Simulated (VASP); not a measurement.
# V3TeO6 (R3) in VASP: further runs

Runs on V3TeO6. Level: r2SCAN. Tasks: single point.

All numbers are computed with VASP 6.6.1; they aren't measurements. Logs are shortened: lines on timing, memory, paths and dates and some standing lists are left out, and cuts for length are marked.

### 1 The cell of the first run

Symmetry: R3, No. 146, trigonal system. Conventional cell: a = 5.288 Å, b = 5.288 Å, c = 14.253 Å, α = 90.00°, β = 90.00°, γ = 120.00°. Within 2.7 Å of Te (site symmetry 3) lie 6 O at 2.06 to 2.18 Å. V (site symmetry 3) has 6 O at 2.06 to 2.18 Å within 2.7 Å. V (site symmetry 3) has 6 O at 2.06 to 2.18 Å within 2.7 Å. Within 2.7 Å of V (site symmetry 3) lie 6 O at 2.06 to 2.18 Å. Within 2.7 Å of O (site symmetry 1) lie 1 Te at 2.06 Å and 3 V at 2.06 to 2.18 Å. Within 2.7 Å of O (site symmetry 1) lie 3 V at 2.06 to 2.18 Å and 1 Te at 2.18 Å.

### 2 Single point, r2SCAN

The input, POSCAR:

```
V3TeO6
1.0
    5.2877877000      0.0000000000      0.0000000000
   -2.6438938500      4.5793608100      0.0000000000
   -2.6438938500      1.5264539400      4.7510292800
Te V O
1 3 6
Direct
    0.1480000000      0.8520000000      0.4440000000
    0.6480000000      0.3520000000      0.9440000000
    0.3520000000      0.6480000000      0.0560000000
    0.8520000000      0.1480000000      0.5560000000
    0.4440000000      0.2500000000      0.2500000000
    0.7500000000      0.9440000000      0.2500000000
    0.0560000000      0.5560000000      0.2500000000
    0.5560000000      0.7500000000      0.7500000000
    0.2500000000      0.0560000000      0.7500000000
    0.9440000000      0.4440000000      0.7500000000
```

The input, INCAR.step1:

```
SYSTEM = V3TeO6
ALGO = Normal ; EDIFF = 1E-4
ENCUT = 520 ; GGA = PE
ISMEAR = -1 ; LASPH = .True.
LCHARG = .False. ; LREAL = .False.
LWAVE = .True. ; NBANDS = 52
NELM = 100 ; PREC = Accurate
SIGMA = 0.1
```

The input, INCAR.step2:

```
SYSTEM = V3TeO6
ALGO = Normal ; EDIFF = 1E-6
ENCUT = 520 ; ISIF = 2
ISMEAR = -1 ; ISTART = 1
LASPH = .True. ; LCHARG = .False.
LMIXTAU = .True. ; LREAL = .False.
LWAVE = .False. ; METAGGA = R2SCAN
NBANDS = 52 ; NELM = 100
PREC = Accurate ; SIGMA = 0.1
```

The input, KPOINTS:

```
k-points
0
Gamma
  4 4 4
  0 0 0
```

Potentials or basis: VASP PAW PBE potentials, release 64 (Te, V_sv, O).

Command:

```
cat potpaw_PBE.64/Te/POTCAR potpaw_PBE.64/V_sv/POTCAR potpaw_PBE.64/O/POTCAR > POTCAR
cp INCAR.step1 INCAR
mpirun -np 1 vasp_std > vasp.out
cp INCAR.step2 INCAR
mpirun -np 1 vasp_std > vasp.out
```

OUTCAR:

```text
SYSTEM = V3TeO6
   EDIFF = 1E-6
   ENCUT = 520
   ISIF = 2
   ISMEAR = -1
   ISTART = 1
   LASPH = .True.
   LREAL = .False.
   METAGGA = R2SCAN
   NELM = 100
   PREC = Accurate

 ion  position               nearest neighbor table
   1  0.148  0.852  0.444-   6 2.06   5 2.06   7 2.06   8 2.18  10 2.18   9 2.18   3 2.91   4 3.10
                             4 3.10   4 3.10
   2  0.648  0.352  0.944-  10 2.06   8 2.06   9 2.06   5 2.18   6 2.18   7 2.18   4 2.91
   3  0.352  0.648  0.056-   7 2.06   5 2.06   6 2.06   8 2.18   9 2.18  10 2.18   1 2.91
   4  0.852  0.148  0.556-   9 2.06   8 2.06  10 2.06   5 2.18   7 2.18   6 2.18   2 2.91   1 3.10
                             1 3.10   1 3.10
   5  0.444  0.250  0.250-   1 2.06   3 2.06   4 2.18   2 2.18
   6  0.750  0.944  0.250-   1 2.06   3 2.06   2 2.18   4 2.18
   7  0.056  0.556  0.250-   3 2.06   1 2.06   4 2.18   2 2.18
   8  0.556  0.750  0.750-   4 2.06   2 2.06   1 2.18   3 2.18
   9  0.250  0.056  0.750-   4 2.06   2 2.06   3 2.18   1 2.18
  10  0.944  0.444  0.750-   2 2.06   4 2.06   1 2.18   3 2.18

  LATTYP: Found a trigonal (rhomboedric) cell.
 ALAT       =     5.6473462419
 COS(alpha) =     0.5616413777

  Lattice vectors:

 A1 = (   0.0000000000,  -3.0529068700,   4.7510292800)
 A2 = (   2.6438938500,   1.5264539400,   4.7510292800)
 A3 = (  -2.6438938500,   1.5264539400,   4.7510292800)

Analysis of symmetry for initial positions (statically):
=====================================================================
 Subroutine PRICEL returns:
 Original cell was already a primitive cell.

 Routine SETGRP: Setting up the symmetry group for a
 trigonal (rhombohedral) supercell.

 Subroutine GETGRP returns: Found  3 space group operations
 (whereof  3 operations were pure point group operations)
 out of a pool of 12 trial point group operations.

The static configuration has the point symmetry C_3 .

Analysis of symmetry for dynamics (positions and initial velocities):
=====================================================================
 Subroutine PRICEL returns:
 Original cell was already a primitive cell.

 Routine SETGRP: Setting up the symmetry group for a
 trigonal (rhombohedral) supercell.

 Subroutine GETGRP returns: Found  3 space group operations
 (whereof  3 operations were pure point group operations)
 out of a pool of 12 trial point group operations.

The dynamic configuration has the point symmetry C_3 .

 Subroutine INISYM returns: Found  3 space group operations
 (whereof  3 operations are pure point group operations),
 and found     1 'primitive' translations

----------------------------------------------------------------------------------------

                                     Primitive cell

  volume of cell :     115.0447

  direct lattice vectors                    reciprocal lattice vectors
     5.287787700  0.000000000  0.000000000     0.189115006  0.109185544  0.070160228
    -2.643893850  4.579360810  0.000000000     0.000000000  0.218371087 -0.070160251
    -2.643893850  1.526453940  4.751029280     0.000000000  0.000000000  0.210480707

  length of vectors
     5.287787700  5.287789720  5.647345885     0.229365267  0.229365195  0.210480707

  position of ions in fractional coordinates (direct lattice)
     0.148000000  0.852000000  0.444000000
     0.648000000  0.352000000  0.944000000
     0.352000000  0.648000000  0.056000000
     0.852000000  0.148000000  0.556000000
     0.444000000  0.250000000  0.250000000
     0.750000000  0.944000000  0.250000000
     0.056000000  0.556000000  0.250000000
     0.556000000  0.750000000  0.750000000
     0.250000000  0.056000000  0.750000000
     0.944000000  0.444000000  0.750000000

  ion indices of the primitive-cell ions
   primitive index   ion index
                 1           1
                 2           2
                 3           3
                 4           4
                 5           5
                 6           6
                 7           7
                 8           8
                 9           9
                10          10

----------------------------------------------------------------------------------------

 KPOINTS: k-points

Automatic generation of k-mesh.
 Grid dimensions read from file:
 generate k-points for:    4    4    4

 Generating k-lattice:

  Cartesian coordinates                     Fractional coordinates (reciprocal lattice)
     0.047278751  0.027296386  0.017540057     0.250000000  0.000000000  0.000000000
     0.000000000  0.054592772 -0.017540063     0.000000000  0.250000000  0.000000000
     0.000000000  0.000000000  0.052620177     0.000000000  0.000000000  0.250000000

  Length of vectors
     0.057341317  0.057341299  0.052620177

  Shift w.r.t. Gamma in fractional coordinates (k-lattice)
     0.000000000  0.000000000  0.000000000

 Subroutine IBZKPT returns following result:
 ===========================================

 Found     14 irreducible k-points:

 Following reciprocal coordinates:
            Coordinates               Weight
  0.000000  0.000000  0.000000      1.000000
  0.250000  0.000000 -0.000000      6.000000
  0.500000  0.000000 -0.000000      3.000000
  0.250000  0.250000 -0.000000      6.000000
  0.500000  0.250000 -0.000000      6.000000
  0.500000  0.250000  0.500000      6.000000
 -0.250000  0.250000  0.000000      6.000000
  0.500000  0.500000 -0.000000      3.000000
  0.000000  0.000000  0.250000      2.000000
  0.250000  0.000000  0.250000      6.000000
  0.500000  0.000000  0.250000      6.000000
  0.250000  0.500000  0.250000      6.000000
  0.250000 -0.250000  0.250000      6.000000
  0.000000  0.000000  0.500000      1.000000
   k-points           NKPTS =     14   k-points in BZ     NKDIM =     14   number of bands    NBANDS=     52
   number of dos      NEDOS =    301   number of ions     NIONS =     10
   total plane-waves  NPLWV =  67200
   dimension x,y,z NGX =    40 NGY =   40 NGZ =   42
   dimension x,y,z NGXF=    80 NGYF=   80 NGZF=   84
   ions per type =               1   3   6
   NGX,Y,Z   is equivalent  to a cutoff of  12.58, 12.58, 12.36 a.u.
   NGXF,Y,Z  is equivalent  to a cutoff of  25.15, 25.15, 24.73 a.u.
 SYSTEM =  V3TeO6
   PREC   = accura    normal or accurate (medium, high low for compatibility)
   ISTART =      1    job   : 0-new  1-cont  2-samecut
   ICHARG =      0    charge: 1-file 2-atom 10-const
   ISPIN  =      1    spin polarized calculation?
   LNONCOLLINEAR =      F non collinear calculations
   LSORBIT =      F    spin-orbit coupling
   LASPH  =      T    aspherical Exc in radial PAW
   ENCUT  =  520.0 eV  38.22 Ry    6.18 a.u.   9.83  9.83 10.50*2*pi/ulx,y,z
   NELM   =    100;   NELMIN=  2; NELMDL=  0     # of ELM steps
   EDIFF  = 0.1E-05   stopping-criterion for ELM
   LREAL  =      F    real-space projection
   EDIFFG = 0.1E-04   stopping-criterion for IOM
   NSW    =      0    number of steps for IOM
   IBRION =     -1    ionic relax: 0-MD 1-quasi-New 2-CG
   NFREE  =      0    steps in history (QN), initial steepest desc. (CG)
   ISIF   =      2    stress and relaxation
   ISYM   =      2    0-nonsym 1-usesym 2-fastsym
   POTIM  = 0.5000    time-step for ionic-motion
   TEBEG  =    0.0;   TEEND  =   0.0 temperature during run
   PSTRESS=    0.0 pullay stress
   NELECT =      81.0000    total number of electrons
   NUPDOWN=      -1.0000    fix difference up-down
   EMIN   =  10.00;   EMAX   =-10.00  energy-range for DOS
   EFERMI =   0.00;   METHOD = LEGACY
   ISMEAR =    -1;   SIGMA  =   0.10  broadening in eV -4-tet -1-fermi 0-gaus
   EFERMI_NEDOS =   21; number of points for ismear=-14 and -15
   IALGO  =     38    algorithm
   IMIX   =      4    mixing-type and parameters
     AMIX     =   0.40;   BMIX     =  1.00
     AMIX_MAG =   1.60;   BMIX_MAG =  1.00
  volume/ion in A,a.u.               =      11.50        77.64
  Fermi-wavevector in a.u.,A,eV,Ry     =   1.456401  2.752199 28.859371  2.121104
  Thomas-Fermi vector in A             =   2.573323
   LORBIT       =      0    0 simple, 1 ext, 2 COOP (PROOUT), +10 PAW based schemes
   METAGGA = R2SCAN    functional components
   LHFCALC =     F    Hartree Fock is set to
   AEXX    =    0.0000 exact exchange contribution
   IVDW    =     0    specifies the selected vdW correction
   LEPSILON=     F    determine dielectric tensor
   LRPA    =     F    only Hartree local field effects (RPA)
 non-spin polarized calculation
  energy-cutoff  :      520.00
  volume of cell :      115.04
 maximum number of plane-waves:      3131
   NGX = 19   NGY = 19   NGZ = 21

 number of electron      80.9999992 magnetization

 Free energy of the ion-electron system (eV)
  ---------------------------------------------------
  ext. energy  EPLUGINS =         0.00000000
  ---------------------------------------------------
  free energy    TOTEN  =      -119.69103320 eV

  energy without entropy =     -119.27028759  energy(sigma->0) =     -119.48066040

 E-fermi :   8.4042     XC(G=0): -12.0810

 val. band max:        8.3797603771   @ k =   0.2500  -0.2500   0.2500
 cond. band min:       8.4115088468   @ k =   0.5000   0.0000   0.2500
 fundamental gap:      0.0317484697
 Fermi energy:         8.4041869618

 k-point     1 :       0.0000    0.0000    0.0000
  band No.  band energies     occupation
      1     -59.5071      2.00000
      2     -59.4735      2.00000
      3     -59.4651      2.00000
      4     -32.3249      2.00000
      5     -32.2758      2.00000
      6     -32.2757      2.00000
[... 44 lines left out ...]
     51      11.0528      0.00000
     52      11.2578      0.00000

 k-point     2 :       0.2500    0.0000   -0.0000
  band No.  band energies     occupation
      1     -59.5062      2.00000
      2     -59.4736      2.00000
      3     -59.4658      2.00000
      4     -32.3227      2.00000
      5     -32.2794      2.00000
      6     -32.2690      2.00000
[... 652 lines left out ...]
 k-point    14 :       0.0000    0.0000    0.5000
  band No.  band energies     occupation
      1     -59.5061      2.00000
      2     -59.4745      2.00000
      3     -59.4650      2.00000
      4     -32.3085      2.00000
      5     -32.2781      2.00000
      6     -32.2780      2.00000
[... 44 lines left out ...]
     51      10.5036      0.00000
     52      10.9042      0.00000

------------------------ aborting loop because EDIFF is reached ----------------------------------------

  FORCE on cell =-STRESS in cart. coord.  units (eV):
  Direction    XX          YY          ZZ          XY          YZ          ZX
  --------------------------------------------------------------------------------------
  -------------------------------------------------------------------------------------
  Total       -7.2822009     -7.2822083     -4.9593547     -0.0000115     -0.0000004     -0.0000000
  in kB     -101.4160421   -101.4161454    -69.0667742     -0.0001597     -0.0000049     -0.0000000
  external PRESSURE =     -90.6329873 kB  Pullay stress =       0.0000000 kB

 VOLUME and BASIS-vectors are now :
 -----------------------------------------------------------------------------
  energy-cutoff  :      520.00
  volume of cell :      115.04
      direct lattice vectors                 reciprocal lattice vectors
     5.287787700  0.000000000  0.000000000     0.189115006  0.109185544  0.070160228
    -2.643893850  4.579360810  0.000000000     0.000000000  0.218371087 -0.070160251
    -2.643893850  1.526453940  4.751029280     0.000000000  0.000000000  0.210480707

 POSITION                                       TOTAL-FORCE (eV/Angst)
 -----------------------------------------------------------------------------------
     -2.64389      4.57936      2.10946        -0.000000     -0.000000     -0.195484
      0.00000      3.05291      4.48497         0.000000      0.000000      1.160421
     -0.00000      3.05291      0.26606        -0.000000     -0.000000     -0.733023
      2.64389      1.52645      2.64157        -0.000000     -0.000000     -0.767439
      1.02583      1.52645      1.18776         0.765579      1.214062     -0.354875
      0.80903      4.70453      1.18776        -1.434197      0.055981     -0.354875
     -1.83486      2.92774      1.18776         0.668618     -1.270042     -0.354875
     -1.02583      4.57936      3.56327         0.729216      0.392066      0.533383
     -0.80903      1.40128      3.56327        -0.704147      0.435487      0.533383
      1.83486      3.17808      3.56327        -0.025069     -0.827553      0.533383
 -----------------------------------------------------------------------------------
    total drift:                               -0.000001      0.000021     -0.003762

  FREE ENERGIE OF THE ION-ELECTRON SYSTEM (eV)
  ---------------------------------------------------
  free  energy   TOTEN  =      -119.6910332031 eV

  energy  without entropy=     -119.2702875892  energy(sigma->0) =     -119.48066040
```

Run time: 11 min. Hardware: 1 thread of AMD EPYC 9R14 (Zen 4), shared host; peak memory 0.28 GiB.

What came out:

| Item | Value |
| --- | --- |
| Free energy | -119.6910 eV |
| Pressure | -9.1 GPa |
| Largest force | 1.479 eV/Å |

Forces on the atoms (eV/Å):
```
Te   0.000  0.000 -0.195
V    0.000  0.000  1.160
V    0.000  0.000 -0.733
V    0.000  0.000 -0.767
O    0.766  1.214 -0.355
O   -1.434  0.056 -0.355
O    0.669 -1.270 -0.355
O    0.729  0.392  0.533
O   -0.704  0.435  0.533
O   -0.025 -0.828  0.533
```

Stress tensor (GPa, compression positive):
```
-10.14   0.00   0.00
  0.00 -10.14   0.00
  0.00   0.00  -6.91
```

Levels at points of the mesh, in eV from the Fermi level:
```
           k point  band 37  band 38  band 39  band 40  band 41  band 42  band 43  band 44
(0.00, 0.00, 0.00)    -2.29    -0.60    -0.30    -0.30     0.03     0.03     0.29     0.33
(0.50, 0.00, 0.00)    -2.11    -0.72    -0.62    -0.21     0.08     0.14     0.29     0.48
(0.50, 0.50, 0.00)    -2.41    -0.45    -0.38    -0.19    -0.04     0.15     0.26     0.37
(0.00, 0.00, 0.50)    -1.99    -0.14    -0.14     0.05     0.05     0.12     0.24     0.24
```

Caveat: the k points lie up to 0.36 Å⁻¹ apart; the PAW data sets were made with another functional, which shifts forces and pressure a little; spin-orbit coupling is left out, which moves the levels of the heavy elements; an odd number of electrons without spin polarisation forces a metal; a magnetic or distorted state may lie lower; the run has no spin polarisation; semilocal functionals often make such compounds metallic where correlation or magnetic order opens a gap, which also shifts bond lengths.

[end of part 1 of 2]
